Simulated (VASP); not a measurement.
# ZrMo2C3 (Amm2) in VASP: single point with PBE

Aim: the single point of ZrMo2C3 with PBE.

Everything below comes from runs of VASP 6.6.1. Logs are shortened: lines on timing, memory, paths and dates and some standing lists are left out, and cuts for length are marked.

**1. The cell of the first run**

Symmetry: Amm2, No. 38, orthorhombic system. The conventional cell has a = 3.006 Å, b = 10.023 Å, c = 4.985 Å, α = 90.00°, β = 90.00°, γ = 90.00°. Zr (site symmetry mm2) has 6 C at 2.33 to 2.65 Å and 6 Mo at 2.99 to 3.30 Å and 2 Zr at 3.01 Å within 3.3 Å. Within 2.6 Å of Mo (site symmetry m) lie 5 C at 1.94 to 2.22 Å. Within 3.1 Å of C (site symmetry m) lie 4 Mo at 2.20 to 2.22 Å and 2 Zr at 2.40 Å and 6 C at 2.93 to 3.01 Å. C (site symmetry mm2) has 2 Mo at 1.94 Å and 2 Zr at 2.33 to 2.65 Å within 2.7 Å.

The cell was generated, and may not be a known phase.

**2. Single point, PBE**

The input, INCAR:

```
PREC = Accurate
ENCUT = 600
EDIFF = 1E-6
ISMEAR = 0
SIGMA = 0.2
LREAL = F
LASPH = T
NELM = 120
ALGO = Normal
ISIF = 2
LWAVE = F
LCHARG = T
GGA = PE
LELF = T
LVHAR = T
NBANDS = 35
GGA_COMPAT = F
```

The input, KPOINTS:

```
Automatic mesh
0
Gamma
  4 3 3
```

The input, POSCAR:

```
ZrMo2C3
1.0
    3.0060469634      0.0000000000      0.0000000000
    0.0000000000      5.0112998560      2.4926262601
    0.0000000000     -5.0112998560      2.4926262601
Zr Mo C
1 2 3
Direct
    0.0000000000      0.6784810420      0.6784810420
    0.0000000000      0.4080168190      0.0266677070
    0.0000000000      0.0266677070      0.4080168190
    0.5000000000      0.3652047488      0.7112909588
    0.5000000000      0.7112909588      0.3652047488
    0.0000000000      0.1463947344      0.1463947344
```

Potentials or basis: VASP PAW PBE potentials, release 64 (Zr_sv, Mo_sv, C).

Run with:

```sh
cat potpaw_PBE.64/Zr_sv/POTCAR potpaw_PBE.64/Mo_sv/POTCAR potpaw_PBE.64/C/POTCAR > POTCAR
mpirun -np 1 vasp_std > vasp.out
```

OUTCAR:

```text
PREC = Accurate
   ENCUT = 600
   EDIFF = 1E-6
   ISMEAR = 0
   LREAL = F
   LASPH = T
   NELM = 120
   ISIF = 2
   GGA = PE

 ion  position               nearest neighbor table
   1  0.000  0.678  0.678-   6 2.33   5 2.40   4 2.40   4 2.40   5 2.40   6 2.65   3 2.99   2 2.99
                             2 3.11   3 3.11   2 3.30   3 3.30
   2  0.000  0.408  0.027-   6 1.94   5 2.20   5 2.20   4 2.22   4 2.22   3 2.76   3 2.76   1 2.99
                             1 3.11   1 3.30
   3  0.000  0.027  0.408-   6 1.94   4 2.20   4 2.20   5 2.22   5 2.22   2 2.76   2 2.76   1 2.99
                             1 3.11   1 3.30
   4  0.500  0.365  0.711-   3 2.20   3 2.20   2 2.22   2 2.22   1 2.40   1 2.40
   5  0.500  0.711  0.365-   2 2.20   2 2.20   3 2.22   3 2.22   1 2.40   1 2.40
   6  0.000  0.146  0.146-   2 1.94   3 1.94   1 2.33   1 2.65

  LATTYP: Found a base centered orthorhombic cell.
 ALAT       =     4.9852525202
 B/A-ratio  =     2.0104497558
 C/A-ratio  =     0.6029879031

  Lattice vectors:

 A1 = (   0.0000000000,   5.0112998560,   2.4926262601)
 A2 = (   0.0000000000,  -5.0112998560,   2.4926262601)
 A3 = (   3.0060469634,   0.0000000000,   0.0000000000)

Analysis of symmetry for initial positions (statically):
=====================================================================
 Subroutine PRICEL returns:
 Original cell was already a primitive cell.

 Routine SETGRP: Setting up the symmetry group for a
 base centered orthorhombic supercell.

 Subroutine GETGRP returns: Found  4 space group operations
 (whereof  4 operations were pure point group operations)
 out of a pool of  8 trial point group operations.

The static configuration has the point symmetry C_2v.

Analysis of symmetry for dynamics (positions and initial velocities):
=====================================================================
 Subroutine PRICEL returns:
 Original cell was already a primitive cell.

 Routine SETGRP: Setting up the symmetry group for a
 base centered orthorhombic supercell.

 Subroutine GETGRP returns: Found  4 space group operations
 (whereof  4 operations were pure point group operations)
 out of a pool of  8 trial point group operations.

The dynamic configuration has the point symmetry C_2v.

 Subroutine INISYM returns: Found  4 space group operations
 (whereof  4 operations are pure point group operations),
 and found     1 'primitive' translations

[... 89 lines left out ...]
   EDIFF  = 0.1E-05   stopping-criterion for ELM
   LREAL  =      F    real-space projection
   EDIFFG = 0.1E-04   stopping-criterion for IOM
   NSW    =      0    number of steps for IOM
   IBRION =     -1    ionic relax: 0-MD 1-quasi-New 2-CG
   NFREE  =      0    steps in history (QN), initial steepest desc. (CG)
   ISIF   =      2    stress and relaxation
   ISYM   =      2    0-nonsym 1-usesym 2-fastsym
   POTIM  = 0.5000    time-step for ionic-motion
   TEBEG  =    0.0;   TEEND  =   0.0 temperature during run
   PSTRESS=    0.0 pullay stress
   NELECT =      52.0000    total number of electrons
   NUPDOWN=      -1.0000    fix difference up-down
   EMIN   =  10.00;   EMAX   =-10.00  energy-range for DOS
   EFERMI =   0.00;   METHOD = LEGACY
   ISMEAR =     0;   SIGMA  =   0.20  broadening in eV -4-tet -1-fermi 0-gaus
   EFERMI_NEDOS =   21; number of points for ismear=-14 and -15
   IALGO  =     38    algorithm
   IMIX   =      4    mixing-type and parameters
     AMIX     =   0.40;   BMIX     =  1.00
     AMIX_MAG =   1.60;   BMIX_MAG =  1.00
  volume/ion in A,a.u.               =      12.52        84.47
  Fermi-wavevector in a.u.,A,eV,Ry     =   1.448321  2.736930 28.540041  2.097634
  Thomas-Fermi vector in A             =   2.566175
   LORBIT       =      0    0 simple, 1 ext, 2 COOP (PROOUT), +10 PAW based schemes
   GGA     = PE    functional components
   LHFCALC =     F    Hartree Fock is set to
   AEXX    =    0.0000 exact exchange contribution
   IVDW    =     0    specifies the selected vdW correction
   LEPSILON=     F    determine dielectric tensor
   LRPA    =     F    only Hartree local field effects (RPA)
 non-spin polarized calculation
 Gauss-broadening in eV      SIGMA  =   0.20
  energy-cutoff  :      600.00
  volume of cell :       75.10
 maximum number of plane-waves:      2530
   NGX = 13   NGY = 23   NGZ = 23

 number of electron      52.0000004 magnetization

 Free energy of the ion-electron system (eV)
  ---------------------------------------------------
  ext. energy  EPLUGINS =         0.00000000
  ---------------------------------------------------
  free energy    TOTEN  =       -57.00238344 eV

  energy without entropy =      -56.95735294  energy(sigma->0) =      -56.97986819

 E-fermi :   9.6378     XC(G=0): -12.3166

 val. band max:        9.3956503327   @ k =   0.5000   0.3333   0.3333
 cond. band min:       9.6705361623   @ k =   0.2500   0.3333   0.3333
 fundamental gap:      0.2748858296
 Fermi energy:         9.6377594398

 k-point     1 :       0.0000    0.0000    0.0000
  band No.  band energies     occupation
      1     -51.3348      2.00000
      2     -51.2315      2.00000
      3     -39.0558      2.00000
      4     -25.7857      2.00000
      5     -25.5935      2.00000
      6     -25.4930      2.00000
[... 445 lines left out ...]
     34      15.0895      0.00000
     35      15.3110      0.00000

------------------------ aborting loop because EDIFF is reached ----------------------------------------

  FORCE on cell =-STRESS in cart. coord.  units (eV):
  Direction    XX          YY          ZZ          XY          YZ          ZX
  --------------------------------------------------------------------------------------
  -------------------------------------------------------------------------------------
  Total       -0.0157099      0.3060003      0.2473130      0.0000000      0.0000000      0.0000000
  in kB       -0.3351591      6.5282857      5.2762351      0.0000000      0.0000000      0.0000000
  external PRESSURE =       3.8231206 kB  Pullay stress =       0.0000000 kB

 VOLUME and BASIS-vectors are now :
 -----------------------------------------------------------------------------
  energy-cutoff  :      600.00
  volume of cell :       75.10
      direct lattice vectors                 reciprocal lattice vectors
     3.006046963  0.000000000  0.000000000     0.332662800  0.000000000  0.000000000
     0.000000000  5.011299856  2.492626260     0.000000000  0.099774512  0.200591644
     0.000000000 -5.011299856  2.492626260     0.000000000 -0.099774512  0.200591644

 POSITION                                       TOTAL-FORCE (eV/Angst)
 -----------------------------------------------------------------------------------
      0.00000      0.00000      3.38240         0.000000     -0.000000      0.038283
      0.00000      1.91105      1.08351         0.000000      0.029431      0.003336
      0.00000     -1.91105      1.08351         0.000000     -0.029431      0.003336
      1.50302     -1.73434      2.68330         0.000000      0.033070     -0.017799
      1.50302      1.73434      2.68330         0.000000     -0.033070     -0.017799
      0.00000      0.00000      0.72981         0.000000     -0.000000     -0.009357
 -----------------------------------------------------------------------------------
    total drift:                                0.000000      0.000000      0.000023

  FREE ENERGIE OF THE ION-ELECTRON SYSTEM (eV)
  ---------------------------------------------------
  free  energy   TOTEN  =       -57.0023834396 eV

  energy  without entropy=      -56.9573529383  energy(sigma->0) =      -56.97986819
```

stdout:

```text
POSCAR found type information on POSCAR ZrMoC
 POSCAR found :  3 types and       6 ions
 scaLAPACK will be used
 LDA part: xc-table for (Slater+PW92), standard interpolation
 POSCAR, INCAR and KPOINTS ok, starting setup
 FFT: planning ... GRIDC
 FFT: planning ... GRID_SOFT
 FFT: planning ... GRID
 WAVECAR not read
 entering main loop
```

It took 31 s on 1 thread of Intel Xeon 8481C, shared host; peak memory 0.24 GiB.

Results:

* Free energy: -57.0024 eV
* Pressure: 0.4 GPa
* Largest force: 0.038 eV/Å
* Band gap on the k mesh: zero (bands 26 and 27 overlap by 0.84 eV)

Forces on the atoms (eV/Å):
```
Zr   0.000  0.000  0.038
Mo   0.000  0.029  0.003
Mo   0.000 -0.029  0.003
C    0.000  0.033 -0.018
C    0.000 -0.033 -0.018
C    0.000  0.000 -0.009
```

Caveat: the k points lie up to 0.52 Å⁻¹ apart, too coarse for converged energies and pressures of a metal.

The gap in the log of VASP goes by the Fermi energy; the results here count the filled bands.